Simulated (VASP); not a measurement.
# Ni2N (P1) in VASP: notebook

Runs on Ni2N. Level: PBE+U. Tasks: single point.

All numbers are computed with VASP 6.6.1; they aren't measurements. Logs are shortened: lines on timing, memory, paths and dates and some standing lists are left out, and cuts for length are marked.

**1. The cell of the first run**

The typed cell holds 3 atoms: a = 2.909 Å, b = 2.818 Å, c = 4.684 Å, α = 91.44°, β = 85.65°, γ = 119.64°.

**2. Single point, PBE+U, collinear spin, ferromagnetic start**

INCAR

```
PREC = Accurate ; ENCUT = 600
EDIFF = 1E-6 ; ISMEAR = -1
SIGMA = 0.15 ; LREAL = False
LASPH = True ; NELM = 200
ALGO = Normal ; ISIF = 2
LWAVE = False ; LCHARG = False
ISPIN = 2 ; MAGMOM = 0 0.8 0.8
LORBIT = 11 ; LMAXMIX = 4
LDAU = True ; LDAUTYPE = 2
LDAUL = -1 2 ; LDAUU = 0 6
LDAUJ = 0 0 ; LDAUPRINT = 1
GGA = PE ; NBANDS = 24
GGA_COMPAT = False
```

KPOINTS

```
regular mesh
0
Gamma
  3 3 3
```

POSCAR

```
Ni2N
1.0
    2.9069400000      0.0353770000      0.1093870000
   -1.4228330000      2.4322780000     -0.0353580000
    0.1786280000      0.0364600000      4.6800530000
N Ni
1 2
Direct
    0.4670610000      0.2991790000      0.1137510000
    0.8108850000      1.0420830000      0.4041760000
    1.1310550000      0.5800810000      0.8533160000
```

Potentials or basis: VASP PAW PBE potentials, release 64 (N, Ni).

Run with:

```sh
$ cat potpaw_PBE.64/N/POTCAR potpaw_PBE.64/Ni/POTCAR > POTCAR
$ mpirun -np 1 vasp_std > vasp.out
```

OUTCAR:

```text
PREC = Accurate
   ENCUT = 600
   EDIFF = 1E-6
   ISMEAR = -1
   LREAL = False
   LASPH = True
   NELM = 200
   ISIF = 2
   ISPIN = 2
   LORBIT = 11
   GGA = PE

 ion  position               nearest neighbor table
   1  0.467  0.299  0.114-   3 2.01   3 2.02   2 2.08   2 2.09   3 2.16   2 2.29
   2  0.811  0.042  0.404-   1 2.08   1 2.09   1 2.29   3 2.52   3 2.64   3 2.87   3 2.94
   3  0.131  0.580  0.853-   1 2.01   1 2.02   1 2.16   2 2.52   2 2.64   2 2.87   2 2.94

  LATTYP: Found a triclinic cell.
 ALAT       =     2.9092124727
 B/A-ratio  =     0.9686809445
 C/A-ratio  =     1.6099211214
 COS(alpha) =     0.0250744695
 COS(beta)  =     0.0757756026
 COS(gamma) =     0.4944730080

  Lattice vectors:

 A1 = (  -2.9069400000,  -0.0353770000,  -0.1093870000)
 A2 = (  -1.4228330000,   2.4322780000,  -0.0353580000)
 A3 = (  -0.1786280000,  -0.0364600000,  -4.6800530000)

Analysis of symmetry for initial positions (statically):
=====================================================================
 Subroutine PRICEL returns:
 Original cell was already a primitive cell.

 Routine SETGRP: Setting up the symmetry group for a
 triclinic supercell.

 Subroutine GETGRP returns: Found  1 space group operations
 (whereof  1 operations were pure point group operations)
 out of a pool of  2 trial point group operations.

The static configuration has the point symmetry C_1 .

Analysis of symmetry for dynamics (positions and initial velocities):
=====================================================================
 Subroutine PRICEL returns:
 Original cell was already a primitive cell.

 Routine SETGRP: Setting up the symmetry group for a
 triclinic supercell.

 Subroutine GETGRP returns: Found  1 space group operations
 (whereof  1 operations were pure point group operations)
 out of a pool of  2 trial point group operations.

The dynamic configuration has the point symmetry C_1 .

Analysis of structural, dynamic, and magnetic symmetry:
=====================================================================
 Subroutine PRICEL returns:
 Original cell was already a primitive cell.

 Routine SETGRP: Setting up the symmetry group for a
 triclinic supercell.

 Subroutine GETGRP returns: Found  1 space group operations
 (whereof  1 operations were pure point group operations)
 out of a pool of  2 trial point group operations.

The overall configuration has the point symmetry C_1 .

 Subroutine INISYM returns: Found  1 space group operations
 (whereof  1 operations are pure point group operations),
 and found     1 'primitive' translations

----------------------------------------------------------------------------------------

                                     Primitive cell

  volume of cell :      33.2761
[... 130 lines left out ...]
  0.0237 -0.0290  0.0043  0.9049  0.0259
 -0.0119  0.0242 -0.0023  0.0259  0.9423

spin component  2

  0.8324 -0.1208  0.0369  0.2271  0.1132
 -0.1208  0.7293  0.0448  0.2321  0.2055
  0.0369  0.0448  0.9345 -0.0674 -0.0460
  0.2271  0.2321 -0.0674  0.5412 -0.2165
  0.1132  0.2055 -0.0460 -0.2165  0.7722

 occupancies and eigenvectors

  o =  0.1050  v =  0.0000  0.0000  0.0000  0.0000  0.0000 -0.3604 -0.4695  0.1198  0.6702  0.4315      0.0000  0.0000  0.0000  0.0000  0.0000  0.0000  0.0000  0.0000  0.0000  0.0000
  o =  0.8437  v =  0.0000  0.0000  0.0000  0.0000  0.0000  0.3494 -0.5927 -0.0039 -0.5393  0.4856      0.0000  0.0000  0.0000  0.0000  0.0000  0.0000  0.0000  0.0000  0.0000  0.0000
  o =  0.8553  v = -0.3274  0.5300 -0.0387  0.6745 -0.3943  0.0000  0.0000  0.0000  0.0000  0.0000      0.0000  0.0000  0.0000  0.0000  0.0000  0.0000  0.0000  0.0000  0.0000  0.0000
  o =  0.9418  v =  0.0776  0.7341  0.1548 -0.6327 -0.1754  0.0000  0.0000  0.0000  0.0000  0.0000      0.0000  0.0000  0.0000  0.0000  0.0000  0.0000  0.0000  0.0000  0.0000  0.0000
  o =  0.9455  v =  0.0000  0.0000  0.0000  0.0000  0.0000 -0.0046 -0.2361 -0.9504  0.1110 -0.1693      0.0000  0.0000  0.0000  0.0000  0.0000  0.0000  0.0000  0.0000  0.0000  0.0000
  o =  0.9568  v =  0.7622 -0.0861 -0.2722  0.0863 -0.5745  0.0000  0.0000  0.0000  0.0000  0.0000      0.0000  0.0000  0.0000  0.0000  0.0000  0.0000  0.0000  0.0000  0.0000  0.0000
  o =  0.9569  v =  0.0000  0.0000  0.0000  0.0000  0.0000  0.8643  0.0646  0.0361  0.4974  0.0096      0.0000  0.0000  0.0000  0.0000  0.0000  0.0000  0.0000  0.0000  0.0000  0.0000
  o =  0.9586  v =  0.0000  0.0000  0.0000  0.0000  0.0000  0.0314 -0.6069  0.2848  0.0180 -0.7411      0.0000  0.0000  0.0000  0.0000  0.0000  0.0000  0.0000  0.0000  0.0000  0.0000
  o =  0.9591  v = -0.5197 -0.2231 -0.6146 -0.3568 -0.4185  0.0000  0.0000  0.0000  0.0000  0.0000      0.0000  0.0000  0.0000  0.0000  0.0000  0.0000  0.0000  0.0000  0.0000  0.0000
  o =  0.9612  v = -0.1889 -0.3508  0.7230 -0.0993 -0.5555  0.0000  0.0000  0.0000  0.0000  0.0000      0.0000  0.0000  0.0000  0.0000  0.0000  0.0000  0.0000  0.0000  0.0000  0.0000

atom =   3  type =  2  l = 2

 onsite density matrix

spin component  1

  0.9566  0.0078 -0.0012  0.0174 -0.0054
  0.0078  0.9385 -0.0011 -0.0104  0.0142
 -0.0012 -0.0011  0.9650  0.0013 -0.0014
  0.0174 -0.0104  0.0013  0.9301  0.0096
 -0.0054  0.0142 -0.0014  0.0096  0.9574

spin component  2

  0.8181 -0.0683  0.0209  0.2406  0.0633
 -0.0683  0.6420  0.0268  0.1329  0.2850
  0.0209  0.0268  0.9522 -0.0383 -0.0250
  0.2406  0.1329 -0.0383  0.5621 -0.1239
  0.0633  0.2850 -0.0250 -0.1239  0.7071

 occupancies and eigenvectors

  o =  0.1941  v =  0.0000  0.0000  0.0000  0.0000  0.0000  0.3385  0.5419 -0.0744 -0.5893 -0.4888      0.0000  0.0000  0.0000  0.0000  0.0000  0.0000  0.0000  0.0000  0.0000  0.0000
  o =  0.6065  v =  0.0000  0.0000  0.0000  0.0000  0.0000 -0.3987  0.5147  0.0197  0.6129 -0.4473      0.0000  0.0000  0.0000  0.0000  0.0000  0.0000  0.0000  0.0000  0.0000  0.0000
  o =  0.9088  v =  0.3760 -0.5028  0.0220 -0.7052  0.3287  0.0000  0.0000  0.0000  0.0000  0.0000      0.0000  0.0000  0.0000  0.0000  0.0000  0.0000  0.0000  0.0000  0.0000  0.0000
  o =  0.9428  v = -0.1858 -0.7494 -0.0621  0.5654  0.2834  0.0000  0.0000  0.0000  0.0000  0.0000      0.0000  0.0000  0.0000  0.0000  0.0000  0.0000  0.0000  0.0000  0.0000  0.0000
  o =  0.9562  v =  0.0000  0.0000  0.0000  0.0000  0.0000 -0.1973 -0.1136 -0.9708 -0.0455 -0.0600      0.0000  0.0000  0.0000  0.0000  0.0000  0.0000  0.0000  0.0000  0.0000  0.0000
  o =  0.9615  v =  0.0000  0.0000  0.0000  0.0000  0.0000 -0.1634 -0.6416  0.1579 -0.1021 -0.7255      0.0000  0.0000  0.0000  0.0000  0.0000  0.0000  0.0000  0.0000  0.0000  0.0000
  o =  0.9633  v =  0.0000  0.0000  0.0000  0.0000  0.0000  0.8129 -0.1298 -0.1632  0.5144 -0.1762      0.0000  0.0000  0.0000  0.0000  0.0000  0.0000  0.0000  0.0000  0.0000  0.0000
  o =  0.9636  v =  0.0119  0.2593  0.7427  0.1263  0.6042  0.0000  0.0000  0.0000  0.0000  0.0000      0.0000  0.0000  0.0000  0.0000  0.0000  0.0000  0.0000  0.0000  0.0000  0.0000
  o =  0.9651  v =  0.8417 -0.0797  0.2199  0.3596 -0.3280  0.0000  0.0000  0.0000  0.0000  0.0000      0.0000  0.0000  0.0000  0.0000  0.0000  0.0000  0.0000  0.0000  0.0000  0.0000
  o =  0.9672  v = -0.3399 -0.3347  0.6290 -0.1944 -0.5823  0.0000  0.0000  0.0000  0.0000  0.0000      0.0000  0.0000  0.0000  0.0000  0.0000  0.0000  0.0000  0.0000  0.0000  0.0000

 number of electron      25.0000005 magnetization       1.3470350

 Free energy of the ion-electron system (eV)
  ---------------------------------------------------
  ext. energy  EPLUGINS =         0.00000000
  ---------------------------------------------------
  free energy    TOTEN  =       -11.65244314 eV

  energy without entropy =      -11.55934386  energy(sigma->0) =      -11.60589350

 E-fermi :   6.5759     XC(G=0): -12.1220

 val. band max:        6.5588672334   @ k =  -0.3333   0.3333  -0.0000
 cond. band min:       6.6446982327   @ k =   0.3333   0.3333   0.0000
 fundamental gap:      0.0858309993
 Fermi energy:         6.5758628914

 spin component 1

 k-point     1 :       0.0000    0.0000    0.0000
  band No.  band energies     occupation
      1      -8.4118      1.00000
      2       0.2658      1.00000
      3       1.1451      1.00000
      4       1.7396      1.00000
      5       1.8316      1.00000
      6       2.3440      1.00000
[... 367 lines left out ...]
     23      26.6788      0.00000
     24      27.9990      0.00000
 Fermi energy:         6.5758628914

 spin component 2

 k-point     1 :       0.0000    0.0000    0.0000
  band No.  band energies     occupation
      1      -8.9729      1.00000
      2       0.3790      1.00000
      3       2.4882      1.00000
      4       2.6232      1.00000
      5       3.0059      1.00000
      6       3.2692      1.00000
[... 367 lines left out ...]
     23      26.9593      0.00000
     24      28.1939      0.00000

------------------------ aborting loop because EDIFF is reached ----------------------------------------

  FORCE on cell =-STRESS in cart. coord.  units (eV):
  Direction    XX          YY          ZZ          XY          YZ          ZX
  --------------------------------------------------------------------------------------
  -------------------------------------------------------------------------------------
  Total       -3.3794793     -2.6433388     -3.1175044     -0.2953778     -0.5449242      0.4060185
  in kB     -162.7149032   -127.2712692   -150.1013575    -14.2218257    -26.2369676     19.5489467
  external PRESSURE =    -146.6958433 kB  Pullay stress =       0.0000000 kB

 VOLUME and BASIS-vectors are now :
 -----------------------------------------------------------------------------
  energy-cutoff  :      600.00
  volume of cell :       33.28
      direct lattice vectors                 reciprocal lattice vectors
     2.906940000  0.035377000  0.109387000     0.342121313  0.199921521 -0.014615558
    -1.422833000  2.432278000 -0.035358000    -0.004855670  0.408253205 -0.002995170
     0.178628000  0.036460000  4.680053000    -0.008033095 -0.001588401  0.213991775

 POSITION                                       TOTAL-FORCE (eV/Angst)
 -----------------------------------------------------------------------------------
      0.95236      0.74836      0.57287         0.066805     -0.145443     -0.166771
      2.36951      0.14578      1.97878         0.010838     -0.388282     -0.949735
     -0.29196      1.44667      3.98739        -0.077643      0.533725      1.116505
 -----------------------------------------------------------------------------------
    total drift:                                0.000244     -0.000055      0.000776

  FREE ENERGIE OF THE ION-ELECTRON SYSTEM (eV)
  ---------------------------------------------------
  free  energy   TOTEN  =       -11.6524431365 eV

  energy  without entropy=      -11.5593438647  energy(sigma->0) =      -11.60589350

 total charge

# of ion       s       p       d       tot
------------------------------------------
    1        1.280   2.251   0.000   3.531
    2        0.375   0.351   8.456   9.183
    3        0.405   0.412   8.401   9.219
--------------------------------------------------
tot          2.061   3.014  16.858  21.933

 magnetization (x)

# of ion       s       p       d       tot
------------------------------------------
    1        0.001  -0.374   0.000  -0.373
    2       -0.003  -0.017   0.864   0.844
    3        0.003  -0.023   1.066   1.047
--------------------------------------------------
tot          0.002  -0.414   1.931   1.519
```

It took 1.8 min on 1 thread of Intel Xeon 8481C, shared host; peak memory 0.18 GiB.

Results:

* Free energy: -11.6524 eV
* Pressure: -14.7 GPa
* Largest force: 1.240 eV/Å
* Net moment: 1.35 μB per cell
* Site moments: N -0.37; Ni +0.84, +1.05 μB
* Valence electrons inside the program's atomic spheres: N 3.53; Ni 9.18, 9.22

Forces in eV/Å, atoms in the order of the input:
```
N    0.067 -0.145 -0.167
Ni   0.011 -0.388 -0.950
Ni  -0.078  0.534  1.117
```

Stress tensor (GPa, compression positive):
```
-16.27  -1.42   1.95
 -1.42 -12.73  -2.62
  1.95  -2.62 -15.01
```

Levels at points of the mesh, in eV from the Fermi level:
Spin up:
```
           k point  band 9  band 10  band 11  band 12  band 13  band 14  band 15  band 16  band 17  band 18
(0.00, 0.00, 0.00)   -3.69    -3.57    -2.92    -2.62    -1.91     1.42     1.57     8.53     8.75    15.91
```
Spin down:
| k point | band 8 | band 9 | band 10 | band 11 | band 12 | band 13 | band 14 | band 15 | band 16 | band 17 |
| --- | --- | --- | --- | --- | --- | --- | --- | --- | --- | --- |
| (0.00, 0.00, 0.00) | -2.56 | -2.47 | -1.72 | -1.59 | -0.95 | 1.79 | 2.15 | 3.95 | 8.47 | 8.65 |

Eigenvalues of the final occupation matrices:
```tsv
site	spin	trace	eigenvalues
site 2 d	1	4.67	0.86 0.94 0.96 0.96 0.96
site 2 d	2	3.81	0.11 0.84 0.95 0.96 0.96
site 3 d	1	4.75	0.91 0.94 0.96 0.97 0.97
site 3 d	2	3.68	0.19 0.61 0.96 0.96 0.96
```

Caveat: the k points lie up to 0.85 Å⁻¹ apart, too coarse for converged energies, forces and pressures; forces of over 1 eV/Å act on the atoms, so gaps and moduli don't describe the material at rest.

(Part 1 of 2 ends here.)
